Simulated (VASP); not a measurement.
Here is a VASP 6.6.1 calculation.

The input INCAR:

```
SYSTEM = PtSe2
PREC     = Accurate       ! precision mode
ENCUT    = 400            ! plane-wave cutoff, eV
EDIFF    = 1E-6           ! SCF threshold, eV
ISMEAR   = 0              ! smearing method
SIGMA    = 0.02           ! smearing width, eV
LREAL    = .FALSE.        ! projectors in reciprocal space
LASPH    = .TRUE.         ! aspherical terms in the spheres
NELM     = 120            ! most SCF steps
ALGO     = Normal         ! electronic algorithm
ISIF     = 2              ! what is computed and relaxed
LWAVE    = .FALSE.        ! write WAVECAR
LCHARG   = .FALSE.        ! write CHGCAR
LDIPOL   = .TRUE.       
IDIPOL   = 3            
DIPOL    = 0.5 0.5 0.500
GGA      = PE             ! functional
IVDW     = 12             ! dispersion correction
NBANDS   = 18             ! bands
GGA_COMPAT= .FALSE.      
NELMDL   = -8
```

The input KPOINTS:

```
regular mesh
0
G
  9 9 1
  0 0 0
```

Contents of POSCAR:

```
PtSe2
1.0
    3.7680000000      0.0000000000      0.0000000000
   -1.8840000000      3.2631837215      0.0000000000
    0.0000000000      0.0000000000     32.0000000000
Pt Se
1 2
Direct
    0.0000000000      0.0000000000      0.5000000000
    0.3333333333      0.6666666667      0.5423125000
    0.6666666667      0.3333333333      0.4576875000
```

Potentials or basis: VASP PAW PBE potentials, release 64 (Pt, Se).

Run with:

```sh
$ cat potpaw_PBE.64/Pt/POTCAR potpaw_PBE.64/Se/POTCAR > POTCAR
$ mpirun -np 1 vasp_std > vasp.out
```

Q: What does it give for the band gap on the k mesh?

A: 1.28 eV (least direct gap 1.49 eV).

Q: Predict the dispersion energy per atom.

A: -0.287 eV.

Forces on the atoms (eV/Å):
```
Pt   0.000  0.000  0.000
Se   0.000  0.000 -0.678
Se   0.000  0.000  0.678
```

Caveat: spin-orbit coupling is left out, which moves the levels of the heavy elements.

Cost: the PBE+D3(BJ) single point behind this (3 atoms in its input) took 89 s (wall time) on one MPI rank of Intel Xeon 8481C. The host was shared with other jobs.
